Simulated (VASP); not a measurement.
# EuS (Fm-3m) in VASP: notebook

EuS is run at these levels: PBE+U; tasks: single point.

Program: VASP 6.6.1. These are calculated values, not measurements. Logs are shortened: lines on timing, memory, paths and dates and some standing lists are left out, and cuts for length are marked.

**The experiment to reproduce.**

From “Crystal-field mediated electronic transitions of EuS up to 35 GPa”, 2022, pmc:8786971, for a powder of EuS at 300 K: band gap 1.72 eV (optical).

The runs below are set against these values where they give the same quantity.

### Step 1. The cell of the first run

The structure is cubic, space group Fm-3m (No. 225). The conventional cell has a = 5.957 Å, b = 5.957 Å, c = 5.957 Å, α = 90.00°, β = 90.00°, γ = 90.00°. Within 3.9 Å of Eu (site symmetry m-3m) lie 6 S at 2.98 Å. Within 3.9 Å of S (site symmetry m-3m) lie 6 Eu at 2.98 Å.

### Step 2. Single point, PBE+U, collinear spin, ferromagnetic start

Input file INCAR:

```
SYSTEM = EuS
PREC = Accurate ; ENCUT = 600
EDIFF = 1E-6 ; ISMEAR = -1
SIGMA = 0.05 ; LREAL = .FALSE.
LASPH = .TRUE. ; NELM = 200
ALGO = Normal ; ISIF = 2
LWAVE = .FALSE. ; LCHARG = .FALSE.
ISPIN = 2 ; MAGMOM = 4.9 0
LORBIT = 11 ; LMAXMIX = 6
LDAU = .TRUE. ; LDAUTYPE = 2
LDAUL = 3 -1 ; LDAUU = 1.5 0
LDAUJ = 0 0 ; LDAUPRINT = 1
GGA = PE ; NBANDS = 22
GGA_COMPAT = .FALSE.
```

Input file KPOINTS:

```
Automatic mesh
0
G
  10 10 10
  0 0 0
```

Input file POSCAR:

```
EuS
1.0
    4.2122350000      0.0000000000      0.0000000000
    2.1061175000      3.6479025167      0.0000000000
    2.1061175000      1.2159675056      3.4392754756
Eu S
1 1
Direct
    0.0000000000      0.0000000000      0.0000000000
    0.5000000000      0.5000000000      0.5000000000
```

Potentials or basis: VASP PAW PBE potentials, release 64 (Eu, S).

Launch:

```
$ cat potpaw_PBE.64/Eu/POTCAR potpaw_PBE.64/S/POTCAR > POTCAR
$ mpirun -np 1 vasp_std > vasp.out
```

OUTCAR:

```text
SYSTEM = EuS
   PREC = Accurate
   ENCUT = 600
   EDIFF = 1E-6
   ISMEAR = -1
   LREAL = .FALSE.
   LASPH = .TRUE.
   NELM = 200
   ISIF = 2
   ISPIN = 2
   LORBIT = 11
   GGA = PE

 ion  position               nearest neighbor table
   1  0.000  0.000  0.000-   2 2.98   2 2.98   2 2.98   2 2.98   2 2.98   2 2.98
   2  0.500  0.500  0.500-   1 2.98   1 2.98   1 2.98   1 2.98   1 2.98   1 2.98

  LATTYP: Found a face centered cubic cell.
 ALAT       =     5.9569998649

  Lattice vectors:

 A1 = (   4.2122350000,   0.0000000000,   0.0000000000)
 A2 = (   2.1061175000,   3.6479025167,   0.0000000000)
 A3 = (   2.1061175000,   1.2159675056,   3.4392754756)

Analysis of symmetry for initial positions (statically):
=====================================================================
 Subroutine PRICEL returns:
 Original cell was already a primitive cell.

 Routine SETGRP: Setting up the symmetry group for a
 face centered cubic supercell.

 Subroutine GETGRP returns: Found 48 space group operations
 (whereof 48 operations were pure point group operations)
 out of a pool of 48 trial point group operations.

The static configuration has the point symmetry O_h .

Analysis of symmetry for dynamics (positions and initial velocities):
=====================================================================
 Subroutine PRICEL returns:
 Original cell was already a primitive cell.

 Routine SETGRP: Setting up the symmetry group for a
 face centered cubic supercell.
[... 192 lines left out ...]
  o =  0.0035  v =  0.0000  0.0000  0.0000  0.0000  0.0000  0.0000  0.0000 -0.0010 -0.9129 -0.0002 -0.0009  0.4082  0.0004  0.0000      0.0000  0.0000  0.0000  0.0000  0.0000  0.0000  0.0000  0.0000  0.0000  0.0000  0.0000  0.0000  0.0000  0.0000
  o =  0.0035  v =  0.0000  0.0000  0.0000  0.0000  0.0000  0.0000  0.0000  0.2323  0.0000 -0.3879  0.2078 -0.0000  0.8674  0.0000      0.0000  0.0000  0.0000  0.0000  0.0000  0.0000  0.0000  0.0000  0.0000  0.0000  0.0000  0.0000  0.0000  0.0000
  o =  0.9502  v = -0.7090 -0.0001 -0.1260 -0.6341  0.0000  0.2818 -0.0000  0.0000  0.0000  0.0000  0.0000  0.0000  0.0000  0.0000      0.0000  0.0000  0.0000  0.0000  0.0000  0.0000  0.0000  0.0000  0.0000  0.0000  0.0000  0.0000  0.0000  0.0000
  o =  0.9502  v =  0.0001 -0.9129  0.0000  0.0001  0.4082 -0.0000 -0.0000  0.0000  0.0000  0.0000  0.0000  0.0000  0.0000  0.0000      0.0000  0.0000  0.0000  0.0000  0.0000  0.0000  0.0000  0.0000  0.0000  0.0000  0.0000  0.0000  0.0000  0.0000
  o =  0.9502  v =  0.2301 -0.0000 -0.3883  0.2058  0.0000  0.8683 -0.0000  0.0000  0.0000  0.0000  0.0000  0.0000  0.0000  0.0000      0.0000  0.0000  0.0000  0.0000  0.0000  0.0000  0.0000  0.0000  0.0000  0.0000  0.0000  0.0000  0.0000  0.0000
  o =  0.9624  v = -0.6667  0.0000  0.0000  0.7454  0.0000 -0.0000 -0.0000  0.0000  0.0000  0.0000  0.0000  0.0000  0.0000  0.0000      0.0000  0.0000  0.0000  0.0000  0.0000  0.0000  0.0000  0.0000  0.0000  0.0000  0.0000  0.0000  0.0000  0.0000
  o =  0.9637  v = -0.0000 -0.0595 -0.0000  0.0000 -0.1330 -0.0000 -0.9893  0.0000  0.0000  0.0000  0.0000  0.0000  0.0000  0.0000      0.0000  0.0000  0.0000  0.0000  0.0000  0.0000  0.0000  0.0000  0.0000  0.0000  0.0000  0.0000  0.0000  0.0000
  o =  0.9637  v = -0.0000 -0.0000 -0.9129 -0.0000 -0.0000 -0.4082  0.0000  0.0000  0.0000  0.0000  0.0000  0.0000  0.0000  0.0000      0.0000  0.0000  0.0000  0.0000  0.0000  0.0000  0.0000  0.0000  0.0000  0.0000  0.0000  0.0000  0.0000  0.0000
  o =  0.9637  v =  0.0000  0.4039 -0.0000 -0.0000  0.9031 -0.0000 -0.1457  0.0000  0.0000  0.0000  0.0000  0.0000  0.0000  0.0000      0.0000  0.0000  0.0000  0.0000  0.0000  0.0000  0.0000  0.0000  0.0000  0.0000  0.0000  0.0000  0.0000  0.0000

 number of electron      22.9999997 magnetization       6.9968242

 Free energy of the ion-electron system (eV)
  ---------------------------------------------------
  ext. energy  EPLUGINS =         0.00000000
  ---------------------------------------------------
  free energy    TOTEN  =       -19.66047635 eV

  energy without entropy =      -19.65433795  energy(sigma->0) =      -19.65740715

 E-fermi :   4.1386     XC(G=0):  -9.6123

 val. band max:        4.0818089321   @ k =   0.1000   0.1000  -0.0000
 cond. band min:       4.1571707056   @ k =   0.3000   0.3000  -0.0000
 fundamental gap:      0.0753617735
 Fermi energy:         4.1385963755

 spin component 1

 k-point     1 :       0.0000    0.0000    0.0000
  band No.  band energies     occupation
      1     -36.9640      1.00000
      2     -15.7285      1.00000
      3     -15.7285      1.00000
      4     -15.7285      1.00000
      5      -9.1764      1.00000
      6       1.4882      1.00000
[... 1193 lines left out ...]
     21      11.1870      0.00000
     22      12.0765      0.00000

 [... further k-points ...]
[... 5 lines left out ...]
  --------------------------------------------------------------------------------------
  -------------------------------------------------------------------------------------
  Total       -0.5202425     -0.5202425     -0.5202425      0.0000000     -0.0000000     -0.0000000
  in kB      -15.7722502    -15.7722502    -15.7722502      0.0000000     -0.0000000     -0.0000000
  external PRESSURE =     -15.7722502 kB  Pullay stress =       0.0000000 kB

 VOLUME and BASIS-vectors are now :
 -----------------------------------------------------------------------------
  energy-cutoff  :      600.00
  volume of cell :       52.85
      direct lattice vectors                 reciprocal lattice vectors
     4.212235000  0.000000000  0.000000000     0.237403659 -0.137065066 -0.096919638
     2.106117500  3.647902517  0.000000000     0.000000000  0.274130132 -0.096919638
     2.106117500  1.215967506  3.439275476     0.000000000  0.000000000  0.290758913

 POSITION                                       TOTAL-FORCE (eV/Angst)
 -----------------------------------------------------------------------------------
      0.00000      0.00000      0.00000         0.000000     -0.000000      0.000000
      4.21223      2.43194      1.71964        -0.000000      0.000000      0.000000
 -----------------------------------------------------------------------------------
    total drift:                                0.000000     -0.000000     -0.000000

  FREE ENERGIE OF THE ION-ELECTRON SYSTEM (eV)
  ---------------------------------------------------
  free  energy   TOTEN  =       -19.6604763471 eV

  energy  without entropy=      -19.6543379487  energy(sigma->0) =      -19.65740715

 total charge

# of ion       s       p       d       f       tot
--------------------------------------------------
    1        2.028   5.766   0.284   6.710  14.788
    2        1.316   2.436   0.000   0.000   3.752
--------------------------------------------------
tot          3.344   8.202   0.284   6.710  18.540

 magnetization (x)

# of ion       s       p       d       f       tot
--------------------------------------------------
    1       -0.015  -0.115   0.078   6.684   6.633
    2       -0.007  -0.065   0.000   0.000  -0.072
--------------------------------------------------
tot         -0.022  -0.180   0.078   6.684   6.561
```

OSZICAR:

```text
N       E                     dE             d eps       ncg     rms          rms(c)
DAV:   1     0.151550861569E+03    0.15155E+03   -0.92589E+03  5792   0.468E+03
DAV:   2     0.956823637736E+01   -0.14198E+03   -0.12577E+03  5764   0.391E+02
DAV:   3    -0.130649296730E+02   -0.22633E+02   -0.22137E+02  5976   0.117E+02
DAV:   4    -0.154536912277E+02   -0.23888E+01   -0.23701E+01  7920   0.263E+01
DAV:   5    -0.155635856387E+02   -0.10989E+00   -0.10980E+00  6824   0.736E+00    0.367E+01
DAV:   6    -0.219073369518E+02   -0.63438E+01   -0.38766E+00  5932   0.326E+01    0.198E+01
DAV:   7    -0.197313337399E+02    0.21760E+01   -0.50908E+00  6278   0.461E+01    0.115E+01
DAV:   8    -0.196669079979E+02    0.64426E-01   -0.17680E+00  5590   0.214E+01    0.804E+00
DAV:   9    -0.196578786637E+02    0.90293E-02   -0.35420E-01  7224   0.926E+00    0.811E+00
DAV:  10    -0.196631234772E+02   -0.52448E-02   -0.18090E-02  7414   0.130E+00    0.524E+00
DAV:  11    -0.196610534470E+02    0.20700E-02   -0.67782E-03  7340   0.118E+00    0.323E+00
DAV:  12    -0.196605260601E+02    0.52739E-03   -0.27808E-03  6884   0.729E-01    0.936E-01
DAV:  13    -0.196604485072E+02    0.77553E-04   -0.10582E-03  7126   0.517E-01    0.257E-01
DAV:  14    -0.196604638055E+02   -0.15298E-04   -0.61309E-05  7426   0.924E-02    0.168E-01
DAV:  15    -0.196604720281E+02   -0.82226E-05   -0.32385E-05  6586   0.779E-02    0.928E-02
DAV:  16    -0.196604762099E+02   -0.41818E-05   -0.16258E-05  6274   0.488E-02    0.398E-02
DAV:  17    -0.196604763471E+02   -0.13720E-06   -0.15936E-06  5206   0.151E-02
   1 F= -.19660476E+02 E0= -.19657407E+02  d E =-.613840E-02  mag=     6.9969
```

Run time: 2.1 min. Hardware: 1 thread of Intel Xeon 6975P-C (Granite Rapids), shared host; peak memory 0.33 GiB.

Results:

```yaml
Free_energy: -19.6605 eV
Pressure: -1.6 GPa
Band_gap_on_the_k_mesh: zero (filled and empty bands overlap)
Net_moment: 7.00 μB per cell
Site_moments: Eu +6.63; S -0.07 μB
Valence_electrons_inside_the_program's_atomic_spheres: Eu 14.79; S 3.75
```

Levels at points of the mesh, in eV from the Fermi level:
Spin up:
| k point | band 11 | band 12 | band 13 | band 14 | band 15 | band 16 | band 17 | band 18 | band 19 | band 20 |
| --- | --- | --- | --- | --- | --- | --- | --- | --- | --- | --- |
| (0.00, 0.00, 0.00) | -0.34 | -0.34 | 0.02 | 0.02 | 0.02 | 1.00 | 1.29 | 1.29 | 1.29 | 2.16 |
| (0.50, 0.00, 0.00) | -0.47 | -0.37 | -0.37 | -0.34 | -0.34 | 3.12 | 3.44 | 3.88 | 3.88 | 6.79 |
| (0.50, 0.50, 0.00) | -0.40 | -0.39 | -0.39 | -0.36 | -0.15 | -0.15 | 3.31 | 3.42 | 4.75 | 4.93 |
Spin down:
```
           k point  band 6  band 7  band 8  band 9  band 10  band 11
(0.00, 0.00, 0.00)   -2.45   -2.45   -2.45    1.58     2.03     2.03
(0.50, 0.00, 0.00)   -4.98   -3.59   -3.59    3.19     4.23     4.93
(0.50, 0.50, 0.00)   -3.59   -2.80   -2.80    0.02     4.11     4.18
```

Eigenvalues of the final occupation matrices:
```tsv
site	spin	trace	eigenvalues
site 1 f	1	6.70	0.95 0.95 0.95 0.96 0.96 0.96 0.96
site 1 f	2	0.01	0.00 0.00 0.00 0.00 0.00 0.00 0.00
```

Caveat: spin-orbit coupling is left out, which moves the levels of the heavy elements; a cell with one magnetic atom can't hold antiferromagnetic order, which such compounds often take. The state reached can hang on the start; a lower one may exist.

### Step 3. Single point, PBE+U, collinear spin, ferromagnetic start

Input file INCAR:

```
ALGO = Normal
EDIFF = 1E-6
ENCUT = 600
GGA = PE
GGA_COMPAT = F
ISIF = 2
ISMEAR = -1
ISPIN = 2
LASPH = T
LCHARG = F
LDAU = T
LDAUJ = 0 0
LDAUL = 3 -1
LDAUPRINT = 1
LDAUTYPE = 2
LDAUU = 3 0
LMAXMIX = 6
LORBIT = 11
LREAL = F
LWAVE = F
MAGMOM = 4.9 0
NBANDS = 22
NELM = 200
PREC = Accurate
SIGMA = 0.05
```

Input file KPOINTS:

```
k-points
0
Gamma
  10 10 10
```

POSCAR is that of step 2.

Potentials or basis: VASP PAW PBE potentials, release 64 (Eu, S).

Launch:

```
$ cat potpaw_PBE.64/Eu/POTCAR potpaw_PBE.64/S/POTCAR > POTCAR
$ mpirun -np 1 vasp_std > vasp.out
```

Run time: 2 min. Hardware: 1 thread of Intel Xeon 6975P-C (Granite Rapids), shared host; peak memory 0.32 GiB.

It converged, with:

```yaml
Free_energy: -19.4571 eV
Pressure: -0.5 GPa
Band_gap_on_the_k_mesh: zero (filled and empty bands overlap)
Net_moment: 7.00 μB per cell
Site_moments: Eu +6.67; S -0.07 μB
Valence_electrons_inside_the_program's_atomic_spheres: Eu 14.83; S 3.76
```

Levels at points of the mesh, in eV from the Fermi level:
Spin up:
| k point | band 13 | band 14 | band 15 | band 16 | band 17 | band 18 |
| --- | --- | --- | --- | --- | --- | --- |
| (0.00, 0.00, 0.00) | -0.01 | -0.01 | -0.01 | 1.27 | 1.57 | 1.57 |
| (0.50, 0.00, 0.00) | -0.44 | -0.42 | -0.41 | 3.37 | 3.73 | 4.19 |
| (0.50, 0.50, 0.00) | -0.44 | -0.36 | -0.20 | -0.20 | 3.61 | 3.69 |
Spin down:
```
           k point  band 4  band 5  band 6  band 7  band 8  band 9  band 10  band 11  band 12  band 13
(0.00, 0.00, 0.00)  -17.19  -13.10   -2.21   -2.21   -2.21    1.80     2.28     2.28     2.28     3.21
(0.50, 0.00, 0.00)  -17.22  -12.10   -4.77   -3.37   -3.37    3.49     4.48     5.21     5.21     6.08
(0.50, 0.50, 0.00)  -17.32  -12.76   -3.36   -2.57   -2.57    0.24     4.35     4.46     6.00     6.40
```

Eigenvalues of the final occupation matrices:
```tsv
site	spin	trace	eigenvalues
site 1 f	1	6.76	0.96 0.96 0.96 0.97 0.97 0.97 0.97
site 1 f	2	0.01	0.00 0.00 0.00 0.00 0.00 0.00 0.00
```

Caveat: spin-orbit coupling is left out, which moves the levels of the heavy elements; a cell with one magnetic atom can't hold antiferromagnetic order, which such compounds often take.

### Step 4. Single point, PBE+U, collinear spin, ferromagnetic start

Input file INCAR:

```
SYSTEM = EuS
  PREC = Accurate
  ENCUT = 600
  EDIFF = 1E-6
  ISMEAR = -1
  SIGMA = 0.05
  LREAL = .False.
  LASPH = .True.
  NELM = 200
  ALGO = Normal
  ISIF = 2
  LWAVE = .False.
  LCHARG = .True.
  ISPIN = 2
  MAGMOM = 4.9 0
  LORBIT = 11
  LMAXMIX = 6
  LDAU = .True.
  LDAUTYPE = 2
  LDAUL = 3 -1
  LDAUU = 4.5 0
  LDAUJ = 0 0
  LDAUPRINT = 1
  GGA = PE
  LELF = .True.
  LVHAR = .True.
  NBANDS = 22
  GGA_COMPAT = .False.
```

Input file KPOINTS:

```
Automatic mesh
0
Gamma
  10 10 10
  0 0 0
```

POSCAR is that of step 3.

Launch:

```
$ cat potpaw_PBE.64/Eu/POTCAR potpaw_PBE.64/S/POTCAR > POTCAR
$ mpirun -np 1 vasp_std > vasp.out
```

Run time: 1.8 min. Hardware: 1 thread of Intel Xeon 6975P-C (Granite Rapids), shared host; peak memory 0.32 GiB.

It converged, with:

* Free energy: -19.2870 eV
* Pressure: 0.4 GPa
* Net moment: 7.00 μB per cell
* Site moments: Eu +6.70; S -0.07 μB
* Valence electrons inside the program's atomic spheres: Eu 14.86; S 3.76

Levels at points of the mesh, in eV from the Fermi level:
Spin up:
```tsv
k point	band 12	band 13	band 14	band 15	band 16	band 17	band 18	band 19
(0.00, 0.00, 0.00)	-0.53	-0.06	-0.06	-0.06	1.58	1.89	1.89	1.89
(0.50, 0.00, 0.00)	-0.56	-0.56	-0.54	-0.53	3.65	4.05	4.53	4.53
(0.50, 0.50, 0.00)	-0.58	-0.55	-0.29	-0.29	-0.05	3.93	4.00	5.37
```
Spin down:
```tsv
k point	band 5	band 6	band 7	band 8	band 9	band 10	band 11	band 12
(0.00, 0.00, 0.00)	-12.83	-1.94	-1.94	-1.94	2.06	2.56	2.56	2.56
(0.50, 0.00, 0.00)	-11.81	-4.51	-3.11	-3.11	3.79	4.77	5.52	5.52
(0.50, 0.50, 0.00)	-12.50	-3.09	-2.30	-2.30	0.51	4.63	4.78	6.32
```

Eigenvalues of the final occupation matrices:
```
    site  spin  trace                         eigenvalues
site 1 f     1   6.80  0.97 0.97 0.97 0.97 0.97 0.97 0.97
site 1 f     2   0.01  0.00 0.00 0.00 0.00 0.00 0.00 0.00
```

Caveat: spin-orbit coupling is left out, which moves the levels of the heavy elements; a cell with one magnetic atom can't hold antiferromagnetic order, which such compounds often take.

(Continued in part 2 of 2.)
